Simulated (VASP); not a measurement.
The system is SnO2, a slab with vacuum.

```
Sn O
1.0
     3.06210    0.00000    0.00000
    -1.53105    2.65186    0.00000
     0.00000    0.00000   28.88642
Sn O
1 2
Direct
  0.33333 0.66667 0.31157
  0.66667 0.33333 0.35337
  0.66667 0.33333 0.26976
```

Base run:

* Program: VASP 6.6.1
* Functional: r2SCAN
* Potentials or basis: VASP PAW PBE potentials, release 64 (Sn_d, O)
* Cutoff: 520 eV
* k mesh: 12 × 12 × 1
* Occupations: gaussian, width 0.01 eV
* Spin: no spin polarisation

Its results: band gap on the k mesh 1.02 eV, indirect (least direct gap 1.75 eV); largest force 0.113 eV/Å.

Question: The run is repeated on the same cell with these changes: functional from r2SCAN to LDA; potentials or basis from VASP PAW PBE potentials, release 64 (Sn_d, O) to VASP PAW LDA potentials, release 64 (Sn_d, O). What comes out?

Answer: Band gap on the k mesh 0.54 eV, indirect (least direct gap 1.27 eV); largest force 0.051 eV/Å.

Caveats: spin-orbit coupling is left out, which moves the levels of the heavy elements; the PAW data sets were made with another functional, which shifts forces and pressure a little (some runs).

A k mesh can miss the band edges.

Wall time of the runs with 3 atoms in the input: LDA single point, 91 s; r2SCAN single point, 7.2 min. They ran on one MPI rank of AMD EPYC 9R45 (Zen 5). Launch command: `mpirun -np 1 vasp_std > vasp.out`. The times give a sense of scale, and aren't a controlled comparison. The hosts were shared, so the times are rough.
